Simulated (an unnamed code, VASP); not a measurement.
V in VASP and in the unnamed code

File INCAR:

```
SYSTEM = V
PREC = Accurate ; ENCUT = 500
EDIFF = 1E-6 ; ISMEAR = -1
SIGMA = 0.1 ; LREAL = .False.
LASPH = .True. ; NELM = 200
ALGO = Normal ; ISIF = 2
LWAVE = .False. ; LCHARG = .False.
ISPIN = 2 ; MAGMOM = 2 -2
LORBIT = 11 ; LMAXMIX = 4
LDAU = .True. ; LDAUTYPE = 2
LDAUL = 2 ; LDAUU = 4.3
LDAUJ = 0 ; LDAUPRINT = 1
GGA = PE ; NBANDS = 24
GGA_COMPAT = .False.
```

The input KPOINTS:

```
Automatic mesh
0
Gamma
  10 10 10
  0 0 0
```

File POSCAR:

```
V
1.0
    3.0240000000      0.0000000000      0.0000000000
    0.0000000000      3.0240000000      0.0000000000
    0.0000000000      0.0000000000      3.0240000000
V
2
Direct
    0.0000000000      0.0000000000      0.0000000000
    0.5000000000      0.5000000000      0.5000000000
```

Input for the unnamed code:

```yaml
crystal:
  lattice:
    - [3.024, 0.0, 0.0]
    - [0.0, 3.024, 0.0]
    - [0.0, 0.0, 3.024]
  atoms:
    - { symbol: V, position: [0.0, 0.0, 0.0], spin: 2.0 }
    - { symbol: V, position: [0.5, 0.5, 0.5], spin: -2.0 }
magnetization:
  spin_polarized: true
hamiltonian:
  xc: pbe
  pseudopotentials: { kind: paw }
  hubbard: { sites: [{ species: V, l: d, u_eff: 4.3 }] }
basis:
  ecutwfc: 420
kpoints:
  mp_grid: { grid: [10, 10, 10] }
scf:
  occupations: { method: fermi_dirac, width: 0.1 }
  lower_state_search: "off"
output:
  forces: true
  stress: true
```

Alike in both runs: task single point; functional PBE; k mesh 10 × 10 × 10; occupations fermi-dirac, width 0.1 eV; collinear spin; Hubbard terms V d U = 4.3 eV.

|  | VASP | unnamed code |
| --- | --- | --- |
| version | VASP 6.6.1 | unnamed code |
| potentials or method | VASP PAW PBE potentials, release 64 (V_sv) | PAW, plane waves, scalar-relativistic |
| plane-wave cutoff (eV) | 500 | 420 |
| valence electrons in the cell | 26 | 26 |

The unnamed code gave:

* net moment per atom (μB): 0.00
* size of the moment on the site where the two differ most (μB): 2.48

Question: Which values does VASP return?

Answer: net moment per atom (μB): 0.00; size of the moment on the site where the two differ most (μB): 2.29.

Site moments also hang on the region over which each program counts them. The programs project onto different local orbitals, so the same U acts differently, and such runs can settle in different states. The unnamed code's warnings: filled band counts differ across k points.
